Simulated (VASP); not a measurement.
# TaV (P6/mmm) in VASP: single point with PBE

Aim: the single point of TaV with PBE.

All numbers are computed with VASP 6.6.1; they aren't measurements. Logs are shortened: lines on timing, memory, paths and dates and some standing lists are left out, and cuts for length are marked.

## 1. The cell of the first run

The structure is hexagonal, space group P6/mmm (No. 191). The conventional cell has a = 5.658 Å, b = 5.658 Å, c = 4.199 Å, α = 90.00°, β = 90.00°, γ = 120.00°. Within 3.5 Å of Ta (site symmetry mmm) lie 6 V at 2.66 to 2.83 Å and 4 Ta at 2.83 Å. Within 3.7 Å of V (site symmetry 6/mmm) lie 6 Ta at 2.83 Å. Within 3.5 Å of V (site symmetry -6m2) lie 6 Ta at 2.66 Å and 3 V at 3.27 Å.

## 2. Single point, PBE

INCAR reads:

```
SYSTEM = TaV
PREC     = Accurate       ! precision mode
ENCUT    = 520            ! plane-wave cutoff, eV
EDIFF    = 1E-6           ! SCF threshold, eV
ISMEAR   = 0              ! smearing method
SIGMA    = 0.1            ! smearing width, eV
LREAL    = .False.        ! projectors in reciprocal space
LASPH    = .True.         ! aspherical terms in the spheres
NELM     = 100            ! most SCF steps
ALGO     = Fast           ! electronic algorithm
ISIF     = 2              ! what is computed and relaxed
LWAVE    = .False.        ! write WAVECAR
LCHARG   = .False.        ! write CHGCAR
GGA      = PE             ! functional
NBANDS   = 45             ! bands
```

KPOINTS reads:

```
Automatic mesh
0
Gamma
  12 12 10
  0 0 0
```

POSCAR reads:

```
TaV
1.0
    5.6583715523      0.0000000000      0.0000000000
   -2.8291857762      4.9002935083      0.0000000000
    0.0000000000      0.0000000000      4.1985972646
Ta V
3 3
Direct
    0.5000000000      0.0000000000      0.0000000000
    0.5000000000      0.5000000000      0.0000000000
    0.0000000000      0.5000000000      0.0000000000
    0.0000000000      0.0000000000      0.0000000000
    0.3333333333      0.6666666667      0.5000000000
    0.6666666667      0.3333333333      0.5000000000
```

Potentials or basis: VASP PAW PBE potentials, release 64 (Ta_pv, V_sv).

Launch:

```
cat potpaw_PBE.64/Ta_pv/POTCAR potpaw_PBE.64/V_sv/POTCAR > POTCAR
mpirun -np 1 vasp_std > vasp.out
```

OUTCAR:

```text
SYSTEM = TaV
   PREC = Accurate
   ENCUT = 520
   EDIFF = 1E-6
   ISMEAR = 0
   LREAL = .False.
   LASPH = .True.
   NELM = 100
   ISIF = 2
   GGA = PE

 ion  position               nearest neighbor table
   1  0.500  0.000  0.000-   5 2.66   6 2.66   5 2.66   6 2.66   3 2.83   3 2.83   2 2.83   2 2.83
                             4 2.83   4 2.83
   2  0.500  0.500  0.000-   5 2.66   6 2.66   5 2.66   6 2.66   4 2.83   4 2.83   1 2.83   1 2.83
                             3 2.83   3 2.83
   3  0.000  0.500  0.000-   5 2.66   6 2.66   5 2.66   6 2.66   1 2.83   1 2.83   4 2.83   4 2.83
                             2 2.83   2 2.83
   4  0.000  0.000  0.000-   2 2.83   2 2.83   3 2.83   3 2.83   1 2.83   1 2.83
   5  0.333  0.667  0.500-   1 2.66   1 2.66   3 2.66   3 2.66   2 2.66   2 2.66
   6  0.667  0.333  0.500-   1 2.66   1 2.66   3 2.66   3 2.66   2 2.66   2 2.66

  LATTYP: Found a hexagonal cell.
 ALAT       =     5.6583715523
 C/A-ratio  =     0.7420151232

  Lattice vectors:

 A1 = (   5.6583715523,   0.0000000000,   0.0000000000)
 A2 = (  -2.8291857762,   4.9002935083,   0.0000000000)
 A3 = (   0.0000000000,   0.0000000000,   4.1985972646)

Analysis of symmetry for initial positions (statically):
=====================================================================
 Subroutine PRICEL returns:
 Original cell was already a primitive cell.

 Routine SETGRP: Setting up the symmetry group for a
 hexagonal supercell.

 Subroutine GETGRP returns: Found 24 space group operations
 (whereof 24 operations were pure point group operations)
 out of a pool of 24 trial point group operations.

The static configuration has the point symmetry D_6h.

Analysis of symmetry for dynamics (positions and initial velocities):
=====================================================================
 Subroutine PRICEL returns:
 Original cell was already a primitive cell.

 Routine SETGRP: Setting up the symmetry group for a
 hexagonal supercell.

 Subroutine GETGRP returns: Found 24 space group operations
 (whereof 24 operations were pure point group operations)
 out of a pool of 24 trial point group operations.

The dynamic configuration has the point symmetry D_6h.

 Subroutine INISYM returns: Found 24 space group operations
 (whereof 24 operations are pure point group operations),
 and found     1 'primitive' translations

----------------------------------------------------------------------------------------

                                     Primitive cell

  volume of cell :     116.4174

  direct lattice vectors                    reciprocal lattice vectors
     5.658371552  0.000000000  0.000000000     0.176729292  0.102034704  0.000000000
    -2.829185776  4.900293508  0.000000000     0.000000000  0.204069409  0.000000000
     0.000000000  0.000000000  4.198597265     0.000000000  0.000000000  0.238174785

  length of vectors
     5.658371552  5.658371552  4.198597265     0.204069409  0.204069409  0.238174785

  position of ions in fractional coordinates (direct lattice)
     0.500000000  0.000000000  0.000000000
     0.500000000  0.500000000  0.000000000
     0.000000000  0.500000000  0.000000000
     0.000000000  0.000000000  0.000000000
     0.333333333  0.666666667  0.500000000
     0.666666667  0.333333333  0.500000000

  ion indices of the primitive-cell ions
   primitive index   ion index
                 1           1
                 2           2
                 3           3
                 4           4
                 5           5
                 6           6

----------------------------------------------------------------------------------------

 KPOINTS: Automatic mesh

Automatic generation of k-mesh.
 Grid dimensions read from file:
 generate k-points for:   12   12   10

 Generating k-lattice:

  Cartesian coordinates                     Fractional coordinates (reciprocal lattice)
     0.014727441  0.008502892  0.000000000     0.083333333  0.000000000  0.000000000
     0.000000000  0.017005784  0.000000000     0.000000000  0.083333333  0.000000000
     0.000000000  0.000000000  0.023817478     0.000000000  0.000000000  0.100000000

  Length of vectors
     0.017005784  0.017005784  0.023817478

  Shift w.r.t. Gamma in fractional coordinates (k-lattice)
     0.000000000  0.000000000  0.000000000

 Subroutine IBZKPT returns following result:
 ===========================================

 Found    114 irreducible k-points:

 Following reciprocal coordinates:
            Coordinates               Weight
  0.000000  0.000000  0.000000      1.000000
  0.083333  0.000000  0.000000      6.000000
  0.166667  0.000000  0.000000      6.000000
  0.250000  0.000000  0.000000      6.000000
  0.333333  0.000000  0.000000      6.000000
  0.416667  0.000000  0.000000      6.000000
[... 16 lines left out ...]
  0.250000  0.000000  0.100000     12.000000
  0.333333  0.000000  0.100000     12.000000
 [... further k-points ...]
   k-points           NKPTS =    114   k-points in BZ     NKDIM =    114   number of bands    NBANDS=     45
   number of dos      NEDOS =    301   number of ions     NIONS =      6
   total plane-waves  NPLWV =  56448
   dimension x,y,z NGX =    42 NGY =   42 NGZ =   32
   dimension x,y,z NGXF=    84 NGYF=   84 NGZF=   64
   ions per type =               3   3
   NGX,Y,Z   is equivalent  to a cutoff of  12.34, 12.34, 12.67 a.u.
   NGXF,Y,Z  is equivalent  to a cutoff of  24.68, 24.68, 25.34 a.u.
 SYSTEM =  TaV
   PREC   = accura    normal or accurate (medium, high low for compatibility)
   ISTART =      0    job   : 0-new  1-cont  2-samecut
   ICHARG =      2    charge: 1-file 2-atom 10-const
   ISPIN  =      1    spin polarized calculation?
   LNONCOLLINEAR =      F non collinear calculations
   LSORBIT =      F    spin-orbit coupling
   LASPH  =      T    aspherical Exc in radial PAW
   ENCUT  =  520.0 eV  38.22 Ry    6.18 a.u.  10.52 10.52  7.81*2*pi/ulx,y,z
   NELM   =    100;   NELMIN=  2; NELMDL= -5     # of ELM steps
   EDIFF  = 0.1E-05   stopping-criterion for ELM
   LREAL  =      F    real-space projection
   EDIFFG = 0.1E-04   stopping-criterion for IOM
   NSW    =      0    number of steps for IOM
   IBRION =     -1    ionic relax: 0-MD 1-quasi-New 2-CG
   NFREE  =      0    steps in history (QN), initial steepest desc. (CG)
   ISIF   =      2    stress and relaxation
   ISYM   =      2    0-nonsym 1-usesym 2-fastsym
   POTIM  = 0.5000    time-step for ionic-motion
   TEBEG  =    0.0;   TEEND  =   0.0 temperature during run
   PSTRESS=    0.0 pullay stress
   NELECT =      72.0000    total number of electrons
   NUPDOWN=      -1.0000    fix difference up-down
   EMIN   =  10.00;   EMAX   =-10.00  energy-range for DOS
   EFERMI =   0.00;   METHOD = LEGACY
   ISMEAR =     0;   SIGMA  =   0.10  broadening in eV -4-tet -1-fermi 0-gaus
   EFERMI_NEDOS =   21; number of points for ismear=-14 and -15
   IALGO  =     68    algorithm
   IMIX   =      4    mixing-type and parameters
     AMIX     =   0.40;   BMIX     =  1.00
     AMIX_MAG =   1.60;   BMIX_MAG =  1.00
  volume/ion in A,a.u.               =      19.40       130.94
  Fermi-wavevector in a.u.,A,eV,Ry     =   1.394804  2.635797 26.469824  1.945477
  Thomas-Fermi vector in A             =   2.518317
   LORBIT       =      0    0 simple, 1 ext, 2 COOP (PROOUT), +10 PAW based schemes
   GGA     = PE    functional components
   LHFCALC =     F    Hartree Fock is set to
   AEXX    =    0.0000 exact exchange contribution
   IVDW    =     0    specifies the selected vdW correction
   LEPSILON=     F    determine dielectric tensor
   LRPA    =     F    only Hartree local field effects (RPA)
 non-spin polarized calculation
 RMM-DIIS sequential band-by-band and
 Gauss-broadening in eV      SIGMA  =   0.10
  energy-cutoff  :      520.00
  volume of cell :      116.42
 maximum number of plane-waves:      3172
   NGX = 21   NGY = 21   NGZ = 15

 number of electron      72.0000018 magnetization

 Free energy of the ion-electron system (eV)
  ---------------------------------------------------
  ext. energy  EPLUGINS =         0.00000000
  ---------------------------------------------------
  free energy    TOTEN  =       -56.89456778 eV

  energy without entropy =      -56.84059856  energy(sigma->0) =      -56.86758317

 E-fermi :   5.4021     XC(G=0): -11.4027

 val. band max:        5.4020106348   @ k =   0.0833   0.0000   0.3000
 cond. band min:       5.4024839297   @ k =   0.1667   0.0000   0.2000
 fundamental gap:      0.0004732949
 Fermi energy:         5.4021090562

 k-point     1 :       0.0000    0.0000    0.0000
  band No.  band energies     occupation
      1     -59.0215      2.00000
      2     -58.3846      2.00000
      3     -58.3780      2.00000
      4     -33.1739      2.00000
      5     -32.7109      2.00000
      6     -32.7109      2.00000
[... 37 lines left out ...]
     44       8.3258      0.00000
     45       8.5987      0.00000

 k-point     2 :       0.0833    0.0000    0.0000
  band No.  band energies     occupation
      1     -59.0215      2.00000
      2     -58.3845      2.00000
      3     -58.3781      2.00000
      4     -33.1739      2.00000
      5     -32.7105      2.00000
      6     -32.7098      2.00000
[... 37 lines left out ...]
     44       7.9576      0.00000
     45       7.9923      0.00000

 k-point     3 :       0.1667    0.0000    0.0000
  band No.  band energies     occupation
      1     -59.0215      2.00000
      2     -58.3842      2.00000
      3     -58.3784      2.00000
      4     -33.1739      2.00000
      5     -32.7094      2.00000
      6     -32.7069      2.00000
[... 997 lines left out ...]
     44       7.4520      0.00000
     45       7.7808      0.00000

 k-point    24 :       0.3333    0.0000    0.1000
  band No.  band energies     occupation
      1     -59.0216      2.00000
      2     -58.3833      2.00000
      3     -58.3794      2.00000
      4     -33.1740      2.00000
      5     -32.7064      2.00000
      6     -32.6989      2.00000
[... 37 lines left out ...]
     44       7.4092      0.00000
     45       7.6962      0.00000

 [... further k-points ...]

------------------------ aborting loop because EDIFF is reached ----------------------------------------

  FORCE on cell =-STRESS in cart. coord.  units (eV):
  Direction    XX          YY          ZZ          XY          YZ          ZX
  --------------------------------------------------------------------------------------
  -------------------------------------------------------------------------------------
  Total        0.0824009      0.0824009      0.1204478     -0.0000000     -0.0000000      0.0000000
  in kB        1.1340308      1.1340308      1.6576458     -0.0000000     -0.0000000      0.0000000
  external PRESSURE =       1.3085691 kB  Pullay stress =       0.0000000 kB

 VOLUME and BASIS-vectors are now :
 -----------------------------------------------------------------------------
  energy-cutoff  :      520.00
  volume of cell :      116.42
      direct lattice vectors                 reciprocal lattice vectors
     5.658371552  0.000000000  0.000000000     0.176729292  0.102034704  0.000000000
    -2.829185776  4.900293508  0.000000000     0.000000000  0.204069409  0.000000000
     0.000000000  0.000000000  4.198597265     0.000000000  0.000000000  0.238174785

 POSITION                                       TOTAL-FORCE (eV/Angst)
 -----------------------------------------------------------------------------------
      2.82919      0.00000      0.00000        -0.000000      0.000000      0.000000
      1.41459      2.45015      0.00000        -0.000000      0.000000      0.000000
     -1.41459      2.45015      0.00000        -0.000000      0.000000      0.000000
      0.00000      0.00000      0.00000        -0.000000      0.000000      0.000000
     -0.00000      3.26686      2.09930         0.000000      0.000000     -0.000000
      2.82919      1.63343      2.09930        -0.000000     -0.000000      0.000000
 -----------------------------------------------------------------------------------
    total drift:                                0.000000      0.000000     -0.000000

  FREE ENERGIE OF THE ION-ELECTRON SYSTEM (eV)
  ---------------------------------------------------
  free  energy   TOTEN  =       -56.8945677834 eV

  energy  without entropy=      -56.8405985554  energy(sigma->0) =      -56.86758317
```

Wall time 28 min (1 thread of Intel Xeon (Emerald Rapids), shared host); peak memory 0.57 GiB.

What came out:

```
Free energy            : -56.8946 eV
Pressure               : 0.1 GPa
Band gap on the k mesh : zero (bands 36 and 37 overlap by 1.31 eV)
```

Levels at points of the mesh, in eV from the Fermi level:
```tsv
k point	band 32	band 33	band 34	band 35	band 36	band 37	band 38	band 39	band 40	band 41
(0.00, 0.00, 0.00)	-0.48	-0.38	-0.38	0.25	0.25	0.25	0.29	0.29	0.64	0.64
(0.50, 0.00, 0.00)	-1.15	-1.13	-1.05	-0.92	-0.24	-0.01	0.02	0.04	0.72	1.23
(0.00, 0.00, 0.50)	0.17	0.17	0.25	0.25	0.34	0.43	0.94	0.95	0.97	0.97
(0.50, 0.00, 0.50)	-0.86	-0.59	-0.42	-0.41	0.03	0.16	0.29	0.31	0.34	0.60
```

Caveat: spin-orbit coupling is left out, which moves the levels of the heavy elements.
